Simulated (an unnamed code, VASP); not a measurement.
Two plane-wave programs on Ga2AsP

Contents of INCAR:

```
SYSTEM = Ga2AsP
  ALGO = Normal
  EDIFF = 1E-6
  EDIFFG = -0.04
  ENCUT = 600
  GGA = PE
  IBRION = 2
  ISIF = 3
  ISMEAR = 0
  LASPH = .TRUE.
  LCHARG = .FALSE.
  LREAL = .FALSE.
  LWAVE = .FALSE.
  NELM = 100
  NSW = 90
  PREC = Accurate
  SIGMA = 0.1
```

The input KPOINTS:

```
k-points
0
G
  4 4 2
  0 0 0
```

Contents of POSCAR:

```
Ga2AsP
1.0
    4.0242656083      0.0000000000      0.0000000000
    0.0000000000      4.0242656083      0.0000000000
    0.0000000000      0.0000000000     10.2273067066
Ga P As
4 2 2
Direct
    0.0000000000      0.0000000000      0.0000000000
    0.5000000000      0.5000000000      0.0000000000
    0.0000000000      0.5000000000      0.3391400000
    0.5000000000      0.0000000000      0.6608600000
    0.0000000000      0.0000000000      0.5000000000
    0.5000000000      0.5000000000      0.5000000000
    0.5000000000      0.0000000000      0.2375700000
    0.0000000000      0.5000000000      0.7624300000
```

Input for the unnamed code:

```yaml
crystal:
  lattice:
    - [4.0242656083, 0.0, 0.0]
    - [0.0, 4.0242656083, 0.0]
    - [0.0, 0.0, 10.2273067066]
  atoms:
    - { symbol: Ga, position: [0.0, 0.0, 0.0] }
    - { symbol: Ga, position: [0.5, 0.5, 0.0] }
    - { symbol: Ga, position: [0.0, 0.5, 0.33914] }
    - { symbol: Ga, position: [0.5, 0.0, 0.66086] }
    - { symbol: P, position: [0.0, 0.0, 0.5] }
    - { symbol: P, position: [0.5, 0.5, 0.5] }
    - { symbol: As, position: [0.5, 0.0, 0.23757] }
    - { symbol: As, position: [0.0, 0.5, 0.76243] }
basis:
  ecutwfc: 420
kpoints:
  mp_grid: { grid: [4, 4, 2] }
hamiltonian:
  xc: pbe
scf:
  occupations: { method: gaussian, width: 0.1 }
  lower_state_search: "off"
output:
  forces: true
  stress: true
  eigenvalues: true
relax:
  adjacent_minimum: "off"
  f_tol: 0.04
  max_steps: 70
  cell: { stress_tol: 0.4 }
```

Alike in both runs: task relaxation of cell and atoms; functional PBE; k mesh 4 × 4 × 2; occupations gaussian, width 0.1 eV; no spin polarisation.

|  | VASP | unnamed code |
| --- | --- | --- |
| version | VASP 6.6.1 | unnamed code |
| potentials or method | VASP PAW PBE potentials, release 64 (Ga_d, P, As), cutoff 600 eV | scalar-relativistic, plane waves, PAW |
| valence electrons in the cell | 72 | 92 |

|  | VASP | unnamed code | unnamed code less VASP |
| --- | --- | --- | --- |
| gap on the k mesh at the Fermi level, each at its own relaxed structure (eV) | none | none | - |
| relaxed volume (Å³/atom) | 20.01 | 20.00 | -0.010 |
| relaxed cell length with the largest relative difference (Å) | 9.877 | 9.829 | -0.0481 |

A gap of «none» marks a metal or a gap that the smearing closes. VASP's potentials hold 72 valence electrons a cell and the unnamed code's 92, so a difference there can come from the potentials and not from the codes.

The k mesh is coarse, so the values compare programs but aren't converged.

Run times:

- unnamed code: 100 s of wall time on 1 thread of an Arm Neoverse V1, started by `dft run input.yaml --threads 1 --pin off --max-ram 2560MiB --backend cpu --events-out ev --progress --plain --runs-dir out`.

Each time is that of a single run on a shared host, so it is rough. The unnamed code's time covers its whole relaxation, of 9 steps. The unnamed code was a development build.
